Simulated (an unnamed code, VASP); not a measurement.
# Two plane-wave programs on W2C3

```
CELL_PARAMETERS angstrom
2.85607 -3.12203 0.00000
2.85607 3.12203 0.00000
0.00000 0.00000 2.99163
ATOMIC_POSITIONS crystal
W 0.50000 0.00000 0.50000
W 0.00000 0.50000 0.50000
C 0.61458 0.38542 0.00000
C 0.38542 0.61458 0.00000
C 0.00000 0.00000 0.50000
```

Alike in both runs: task relaxation of cell and atoms; functional PBE; k mesh 8 × 8 × 10; occupations gaussian, width 0.1 eV; no spin polarisation.

|  | VASP | unnamed code |
| --- | --- | --- |
| version | VASP 6.6.1 | unnamed code |
| potentials or method | VASP PAW PBE potentials, release 64 (W_sv, C) | scalar-relativistic, plane waves, PAW |
| plane-wave cutoff (eV) | 600 | 420 |
| valence electrons in the cell | 40 | 40 |

The unnamed code gave:

- gap on the k mesh at the Fermi level, each at its own relaxed structure (eV): none
- relaxed volume (Å³/atom): 10.69
- relaxed length of the cell vector where the two differ most in proportion (Å): 2.994

**Question.** Estimate VASP's values.

**Answer.** gap on the k mesh at the Fermi level, each at its own relaxed structure (eV): none; relaxed volume (Å³/atom): 10.71; relaxed length of the cell vector where the two differ most in proportion (Å): 2.996.

A gap of «none» marks a metal or a gap that the smearing closes.

Spin-orbit coupling is off throughout.

Run times:

- unnamed code: 87 s of wall time on 1 thread of an Intel Xeon Platinum 8259CL (Skylake/Cascade Lake), started by `dft run input.yaml --threads 1 --pin off --max-ram 2560MiB --backend cpu --events-out ev --progress --plain --runs-dir out`.

Each run was timed once on a shared host, so it is rough. The unnamed code's time covers its whole relaxation, of 5 steps. The unnamed code was a development build. These times show the scale of the cost.
